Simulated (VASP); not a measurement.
# Sr3Ca (Fm-3m) in VASP: further runs

Sr3Ca is run at these levels: LDA; tasks: single point, relaxation of cell and atoms.

All numbers are computed with VASP 6.6.1; they aren't measurements. Logs are shortened: lines on timing, memory, paths and dates and some standing lists are left out, and cuts for length are marked.

### Step 1. The cell of the first run

The structure is cubic, space group Fm-3m (No. 225). The conventional cell has a = 8.942 Å, b = 8.942 Å, c = 8.942 Å, α = 90.00°, β = 90.00°, γ = 90.00°. Within 5.1 Å of Ca (site symmetry m-3m) lie 14 Sr at 3.87 to 4.47 Å. Sr (site symmetry m-3m) has 8 Sr at 3.87 Å and 6 Ca at 4.47 Å within 5.1 Å. Sr (site symmetry -43m) has 4 Ca at 3.87 Å and 10 Sr at 3.87 to 4.47 Å within 5.1 Å.

### Step 2. Single point, LDA

Input file INCAR:

```
ALGO = Normal ; EDIFF = 1E-6
ENCUT = 500 ; GGA_COMPAT = False
ISIF = 2 ; ISMEAR = 1
LASPH = True ; LCHARG = True
LELF = True ; LREAL = False
LVHAR = True ; LWAVE = False
NBANDS = 28 ; NELM = 120
PREC = Accurate ; SIGMA = 0.05
```

Input file KPOINTS:

```
k-points
0
Gamma
  5 5 5
```

Input file POSCAR:

```
Sr3Ca
1.0
    0.0000000000      4.4711448348      4.4711448348
    4.4711448348      0.0000000000      4.4711448348
    4.4711448348      4.4711448348      0.0000000000
Ca Sr
1 3
Direct
    0.0000000000      0.0000000000      0.0000000000
    0.5000000000      0.5000000000      0.5000000000
    0.2500000000      0.2500000000      0.2500000000
    0.7500000000      0.7500000000      0.7500000000
```

Potentials or basis: VASP PAW LDA potentials, release 64 (Ca_sv, Sr_sv).

On the command line:

```bash
$ cat potpaw_LDA.64/Ca_sv/POTCAR potpaw_LDA.64/Sr_sv/POTCAR > POTCAR
$ mpirun -np 1 vasp_std > vasp.out
```

OUTCAR:

```text
EDIFF = 1E-6
   ENCUT = 500
   ISIF = 2
   ISMEAR = 1
   LASPH = True
   LREAL = False
   NELM = 120
   PREC = Accurate

 ion  position               nearest neighbor table
   1  0.000  0.000  0.000-   4 3.87   4 3.87   4 3.87   3 3.87   3 3.87   3 3.87   4 3.87   3 3.87

   2  0.500  0.500  0.500-   3 3.87   3 3.87   3 3.87   4 3.87   4 3.87   4 3.87   4 3.87   3 3.87

   3  0.250  0.250  0.250-   1 3.87   1 3.87   1 3.87   2 3.87   2 3.87   2 3.87   2 3.87   1 3.87
                             4 4.47   4 4.47   4 4.47   4 4.47   4 4.47   4 4.47
   4  0.750  0.750  0.750-   2 3.87   2 3.87   2 3.87   1 3.87   1 3.87   1 3.87   2 3.87   1 3.87
                             3 4.47   3 4.47   3 4.47   3 4.47   3 4.47   3 4.47

  LATTYP: Found a face centered cubic cell.
 ALAT       =     8.9422896696

  Lattice vectors:

 A1 = (   0.0000000000,   4.4711448348,   4.4711448348)
 A2 = (   4.4711448348,   0.0000000000,   4.4711448348)
 A3 = (   4.4711448348,   4.4711448348,   0.0000000000)

Analysis of symmetry for initial positions (statically):
=====================================================================
 Subroutine PRICEL returns:
 Original cell was already a primitive cell.

 Routine SETGRP: Setting up the symmetry group for a
 face centered cubic supercell.

 Subroutine GETGRP returns: Found 48 space group operations
 (whereof 48 operations were pure point group operations)
 out of a pool of 48 trial point group operations.

The static configuration has the point symmetry O_h .

Analysis of symmetry for dynamics (positions and initial velocities):
=====================================================================
 Subroutine PRICEL returns:
 Original cell was already a primitive cell.

 Routine SETGRP: Setting up the symmetry group for a
 face centered cubic supercell.

 Subroutine GETGRP returns: Found 48 space group operations
 (whereof 48 operations were pure point group operations)
 out of a pool of 48 trial point group operations.

The dynamic configuration has the point symmetry O_h .

 Subroutine INISYM returns: Found 48 space group operations
 (whereof 48 operations are pure point group operations),
 and found     1 'primitive' translations

----------------------------------------------------------------------------------------

                                     Primitive cell

  volume of cell :     178.7665

  direct lattice vectors                    reciprocal lattice vectors
     0.000000000  4.471144835  4.471144835    -0.111828182  0.111828182  0.111828182
     4.471144835  0.000000000  4.471144835     0.111828182 -0.111828182  0.111828182
     4.471144835  4.471144835  0.000000000     0.111828182  0.111828182 -0.111828182

  length of vectors
     6.323153665  6.323153665  6.323153665     0.193692094  0.193692094  0.193692094

  position of ions in fractional coordinates (direct lattice)
     0.000000000  0.000000000  0.000000000
     0.500000000  0.500000000  0.500000000
     0.250000000  0.250000000  0.250000000
     0.750000000  0.750000000  0.750000000

  ion indices of the primitive-cell ions
   primitive index   ion index
                 1           1
                 2           2
                 3           3
                 4           4

----------------------------------------------------------------------------------------

 KPOINTS: k-points

Automatic generation of k-mesh.
 Grid dimensions read from file:
 generate k-points for:    5    5    5

 Generating k-lattice:

  Cartesian coordinates                     Fractional coordinates (reciprocal lattice)
    -0.022365636  0.022365636  0.022365636     0.200000000  0.000000000  0.000000000
     0.022365636 -0.022365636  0.022365636     0.000000000  0.200000000  0.000000000
     0.022365636  0.022365636 -0.022365636     0.000000000  0.000000000  0.200000000

  Length of vectors
     0.038738419  0.038738419  0.038738419

  Shift w.r.t. Gamma in fractional coordinates (k-lattice)
     0.000000000  0.000000000  0.000000000

 Subroutine IBZKPT returns following result:
 ===========================================

 Found     10 irreducible k-points:

 Following reciprocal coordinates:
            Coordinates               Weight
  0.000000  0.000000  0.000000      1.000000
  0.200000  0.000000  0.000000      8.000000
  0.400000  0.000000  0.000000      8.000000
  0.200000  0.200000  0.000000      6.000000
  0.400000  0.200000  0.000000     24.000000
 -0.400000  0.200000  0.000000     24.000000
 -0.200000  0.200000  0.000000     12.000000
  0.400000  0.400000  0.000000      6.000000
 -0.400000  0.400000  0.000000     12.000000
 -0.400000  0.400000  0.200000     24.000000
   k-points           NKPTS =     10   k-points in BZ     NKDIM =     10   number of bands    NBANDS=     28
   number of dos      NEDOS =    301   number of ions     NIONS =      4
   total plane-waves  NPLWV = 110592
   dimension x,y,z NGX =    48 NGY =   48 NGZ =   48
   dimension x,y,z NGXF=    96 NGYF=   96 NGZF=   96
   ions per type =               1   3
   NGX,Y,Z   is equivalent  to a cutoff of  12.62, 12.62, 12.62 a.u.
   NGXF,Y,Z  is equivalent  to a cutoff of  25.24, 25.24, 25.24 a.u.
 SYSTEM =  unknown system
   PREC   = accura    normal or accurate (medium, high low for compatibility)
   ISTART =      0    job   : 0-new  1-cont  2-samecut
   ICHARG =      2    charge: 1-file 2-atom 10-const
   ISPIN  =      1    spin polarized calculation?
   LNONCOLLINEAR =      F non collinear calculations
   LSORBIT =      F    spin-orbit coupling
   LASPH  =      T    aspherical Exc in radial PAW
   ENCUT  =  500.0 eV  36.75 Ry    6.06 a.u.  11.53 11.53 11.53*2*pi/ulx,y,z
   NELM   =    120;   NELMIN=  2; NELMDL= -5     # of ELM steps
   EDIFF  = 0.1E-05   stopping-criterion for ELM
   LREAL  =      F    real-space projection
   EDIFFG = 0.1E-04   stopping-criterion for IOM
   NSW    =      0    number of steps for IOM
   IBRION =     -1    ionic relax: 0-MD 1-quasi-New 2-CG
   NFREE  =      0    steps in history (QN), initial steepest desc. (CG)
   ISIF   =      2    stress and relaxation
   ISYM   =      2    0-nonsym 1-usesym 2-fastsym
   POTIM  = 0.5000    time-step for ionic-motion
   TEBEG  =    0.0;   TEEND  =   0.0 temperature during run
   PSTRESS=    0.0 pullay stress
   NELECT =      40.0000    total number of electrons
   NUPDOWN=      -1.0000    fix difference up-down
   EMIN   =  10.00;   EMAX   =-10.00  energy-range for DOS
   EFERMI =   0.00;   METHOD = LEGACY
   ISMEAR =     1;   SIGMA  =   0.05  broadening in eV -4-tet -1-fermi 0-gaus
   EFERMI_NEDOS =   21; number of points for ismear=-14 and -15
   IALGO  =     38    algorithm
   IMIX   =      4    mixing-type and parameters
     AMIX     =   0.40;   BMIX     =  1.00
     AMIX_MAG =   1.60;   BMIX_MAG =  1.00
  volume/ion in A,a.u.               =      44.69       301.59
  Fermi-wavevector in a.u.,A,eV,Ry     =   0.993877  1.878156 13.439726  0.987792
  Thomas-Fermi vector in A             =   2.125790
   LORBIT       =      0    0 simple, 1 ext, 2 COOP (PROOUT), +10 PAW based schemes
   GGA     = CA    functional components
   LHFCALC =     F    Hartree Fock is set to
   AEXX    =    0.0000 exact exchange contribution
   IVDW    =     0    specifies the selected vdW correction
   LEPSILON=     F    determine dielectric tensor
   LRPA    =     F    only Hartree local field effects (RPA)
 non-spin polarized calculation
 Methfessel and Paxton  Order N= 1 SIGMA  =   0.05
  energy-cutoff  :      500.00
  volume of cell :      178.77
 maximum number of plane-waves:      4576
 NGX is ok and might be reduce to    48

 number of electron      39.9999998 magnetization

 Free energy of the ion-electron system (eV)
  ---------------------------------------------------
  ext. energy  EPLUGINS =         0.00000000
  ---------------------------------------------------
  free energy    TOTEN  =        -7.86489711 eV

  energy without entropy =       -7.86544677  energy(sigma->0) =       -7.86508033

 E-fermi :   1.9868     XC(G=0):  -8.1205

 val. band max:        1.9797678629   @ k =   0.2000   0.2000   0.0000
 cond. band min:       2.0226134792   @ k =   0.4000   0.0000   0.0000
 fundamental gap:      0.0428456163
 Fermi energy:         1.9867659555

 k-point     1 :       0.0000    0.0000    0.0000
  band No.  band energies     occupation
      1     -39.5232      2.00000
      2     -34.0562      2.00000
      3     -33.9984      2.00000
      4     -33.9938      2.00000
      5     -20.8183      2.00000
      6     -20.8183      2.00000
[... 20 lines left out ...]
     27       4.4137      0.00000
     28       4.4138      0.00000

 k-point     2 :       0.2000    0.0000    0.0000
  band No.  band energies     occupation
      1     -39.5232      2.00000
      2     -34.0534      2.00000
      3     -33.9992      2.00000
      4     -33.9959      2.00000
      5     -20.8183      2.00000
      6     -20.8183      2.00000
[... 20 lines left out ...]
     27       4.1934      0.00000
     28       4.6604      0.00000

 k-point     3 :       0.4000    0.0000    0.0000
  band No.  band energies     occupation
      1     -39.5232      2.00000
      2     -34.0482      2.00000
      3     -34.0017      2.00000
      4     -33.9986      2.00000
      5     -20.8185      2.00000
      6     -20.8185      2.00000
[... 20 lines left out ...]
     27       3.5791      0.00000
     28       3.5791      0.00000

 k-point     4 :       0.2000    0.2000    0.0000
  band No.  band energies     occupation
      1     -39.5232      2.00000
      2     -34.0524      2.00000
      3     -33.9993      2.00000
      4     -33.9968      2.00000
      5     -20.8185      2.00000
      6     -20.8185      2.00000
[... 20 lines left out ...]
     27       4.2910      0.00000
     28       4.5955      0.00000

 k-point     5 :       0.4000    0.2000    0.0000
  band No.  band energies     occupation
      1     -39.5232      2.00000
      2     -34.0478      2.00000
      3     -34.0010      2.00000
      4     -33.9997      2.00000
      5     -20.8186      2.00000
      6     -20.8185      2.00000
[... 20 lines left out ...]
     27       3.9047      0.00000
     28       4.0343      0.00000

 k-point     6 :      -0.4000    0.2000    0.0000
  band No.  band energies     occupation
      1     -39.5232      2.00000
      2     -34.0459      2.00000
      3     -34.0023      2.00000
      4     -34.0004      2.00000
      5     -20.8185      2.00000
      6     -20.8185      2.00000
[... 20 lines left out ...]
     27       3.4561      0.00000
     28       3.4596      0.00000

 k-point     7 :      -0.2000    0.2000    0.0000
  band No.  band energies     occupation
      1     -39.5232      2.00000
      2     -34.0496      2.00000
      3     -34.0002      2.00000
      4     -33.9986      2.00000
      5     -20.8185      2.00000
      6     -20.8184      2.00000
[... 20 lines left out ...]
     27       3.9133      0.00000
     28       4.3752      0.00000

 k-point     8 :       0.4000    0.4000    0.0000
  band No.  band energies     occupation
      1     -39.5232      2.00000
      2     -34.0452      2.00000
      3     -34.0026      2.00000
      4     -34.0008      2.00000
      5     -20.8187      2.00000
      6     -20.8187      2.00000
[... 20 lines left out ...]
     27       4.1966      0.00000
     28       4.1966      0.00000

 k-point     9 :      -0.4000    0.4000    0.0000
  band No.  band energies     occupation
      1     -39.5232      2.00000
      2     -34.0439      2.00000
      3     -34.0033      2.00000
      4     -34.0014      2.00000
      5     -20.8187      2.00000
      6     -20.8187      2.00000
[... 20 lines left out ...]
     27       3.8910      0.00000
     28       3.9206      0.00000

 k-point    10 :      -0.4000    0.4000    0.2000
  band No.  band energies     occupation
      1     -39.5232      2.00000
      2     -34.0447      2.00000
      3     -34.0022      2.00000
      4     -34.0017      2.00000
      5     -20.8187      2.00000
      6     -20.8185      2.00000
[... 20 lines left out ...]
     27       3.6990      0.00000
     28       3.9405      0.00000

------------------------ aborting loop because EDIFF is reached ----------------------------------------

  FORCE on cell =-STRESS in cart. coord.  units (eV):
  Direction    XX          YY          ZZ          XY          YZ          ZX
  --------------------------------------------------------------------------------------
  -------------------------------------------------------------------------------------
  Total       -0.0095662     -0.0095662     -0.0095662      0.0000000      0.0000000      0.0000000
  in kB       -0.0857360     -0.0857360     -0.0857360      0.0000000      0.0000000      0.0000000
  external PRESSURE =      -0.0857360 kB  Pullay stress =       0.0000000 kB

 VOLUME and BASIS-vectors are now :
 -----------------------------------------------------------------------------
  energy-cutoff  :      500.00
  volume of cell :      178.77
      direct lattice vectors                 reciprocal lattice vectors
     0.000000000  4.471144835  4.471144835    -0.111828182  0.111828182  0.111828182
     4.471144835  0.000000000  4.471144835     0.111828182 -0.111828182  0.111828182
     4.471144835  4.471144835  0.000000000     0.111828182  0.111828182 -0.111828182

 POSITION                                       TOTAL-FORCE (eV/Angst)
 -----------------------------------------------------------------------------------
      0.00000      0.00000      0.00000         0.000000     -0.000000     -0.000000
      4.47114      4.47114      4.47114         0.000000     -0.000000     -0.000000
      2.23557      2.23557      2.23557        -0.000000     -0.000000     -0.000000
      6.70672      6.70672      6.70672         0.000000      0.000000      0.000000
 -----------------------------------------------------------------------------------
    total drift:                               -0.000000     -0.000000     -0.000000

  FREE ENERGIE OF THE ION-ELECTRON SYSTEM (eV)
  ---------------------------------------------------
  free  energy   TOTEN  =        -7.8648971142 eV

  energy  without entropy=       -7.8654467707  energy(sigma->0) =       -7.86508033
```

It took 59 s on 1 thread of Intel Xeon 8259CL, shared host; peak memory 0.27 GiB.

What came out:

| Property | Result |
| --- | --- |
| Free energy | -7.8649 eV |
| Pressure | 0.0 GPa |
| Band gap on the k mesh | zero (bands 20 and 21 overlap by 0.33 eV) |

Levels at points of the mesh, in eV from the Fermi level:
| k point | band 17 | band 18 | band 19 | band 20 | band 21 | band 22 | band 23 | band 24 |
| --- | --- | --- | --- | --- | --- | --- | --- | --- |
| (0.00, 0.00, 0.00) | -3.91 | -0.26 | -0.26 | 0.28 | 0.28 | 0.28 | 0.58 | 0.58 |

### Step 3. Relaxation of cell and atoms, LDA

This run uses another cell than the first one, of 52.91 Å³/atom.

Input file INCAR:

```
SYSTEM = Sr3Ca
PREC     = Accurate       ! precision mode
ENCUT    = 500            ! plane-wave cutoff, eV
EDIFF    = 1E-7           ! SCF threshold, eV
ISMEAR   = 1              ! smearing method
SIGMA    = 0.05           ! smearing width, eV
LREAL    = .False.        ! projectors in reciprocal space
LASPH    = .True.         ! aspherical terms in the spheres
NELM     = 120            ! most SCF steps
ALGO     = Normal         ! electronic algorithm
ISIF     = 3              ! what is computed and relaxed
LWAVE    = .False.        ! write WAVECAR
LCHARG   = .False.        ! write CHGCAR
IBRION   = 2              ! ionic algorithm
NSW      = 60             ! ionic steps
EDIFFG   = -0.02          ! ionic threshold
GGA_COMPAT= .False.      
NELMIN   = 4
```

Input file KPOINTS:

```
regular mesh
0
Gamma
  5 5 5
  0 0 0
```

Input file POSCAR:

```
Sr3Ca
1.0
    0.0000000000      4.7300000000      4.7300000000
    4.7300000000      0.0000000000      4.7300000000
    4.7300000000      4.7300000000      0.0000000000
Ca Sr
1 3
Direct
    0.0000000000      0.0000000000      0.0000000000
    0.5000000000      0.5000000000      0.5000000000
    0.2500000000      0.2500000000      0.2500000000
    0.7500000000      0.7500000000      0.7500000000
```

Potentials or basis: VASP PAW LDA potentials, release 64 (Ca_sv, Sr_sv).

On the command line:

```bash
$ cat potpaw_LDA.64/Ca_sv/POTCAR potpaw_LDA.64/Sr_sv/POTCAR > POTCAR
$ mpirun -np 1 vasp_std > vasp.out
```

It took 3.8 min on 1 thread of Intel Xeon 8259CL, shared host; peak memory 0.31 GiB.

The run converged. Its results:

```yaml
Free_energy: -7.8674 eV
Relaxed_volume: 44.68 Å³/atom
Relaxed_cell: a = 6.323 Å, b = 6.323 Å, c = 6.323 Å, α = 60.00°, β = 60.00°, γ = 60.00°
Space_group_after_relaxing_to_0.1_Å: Fm-3m (No. 225)
Energy_gained_by_relaxing: 59.3 meV/atom
Ionic_steps: 4
Pressure_after_relaxing: 0.0 GPa
Band_gap_on_the_k_mesh: zero (bands 20 and 21 overlap by 0.33 eV)
```

Step by step:
```tsv
step	energy change (eV)	largest force (eV/Å)	pressure (GPa)	volume (Å³)
1	0.0000	0.0000	-2.05	211.65
2	-0.1957	0.0000	-0.99	191.62
3	-0.2362	0.0000	-0.16	180.66
4	-0.2372	0.0000	0.01	178.72
```

Final structure:
```cif
data_structure
_symmetry_space_group_name_H-M 'P 1'
_symmetry_Int_Tables_number 1
_cell_length_a 6.3225
_cell_length_b 6.3225
_cell_length_c 6.3225
_cell_angle_alpha 60.000
_cell_angle_beta 60.000
_cell_angle_gamma 60.000
_cell_volume 178.72
loop_
_atom_site_label
_atom_site_type_symbol
_atom_site_fract_x
_atom_site_fract_y
_atom_site_fract_z
_atom_site_occupancy
Ca1 Ca 0.00000 0.00000 0.00000 1
Sr1 Sr 0.50000 0.50000 0.50000 1
Sr2 Sr 0.25000 0.25000 0.25000 1
Sr3 Sr 0.75000 0.75000 0.75000 1
```

Levels at points of the mesh, in eV from the Fermi level:
```
           k point  band 18  band 19  band 20  band 21  band 22  band 23
(0.00, 0.00, 0.00)    -0.26    -0.26     0.28     0.28     0.28     0.58
```

Caveat: the volume moved by over 15 % at a fixed basis, so the end points are rough.

The gap in the log of VASP goes by the Fermi energy; the results here count the filled bands.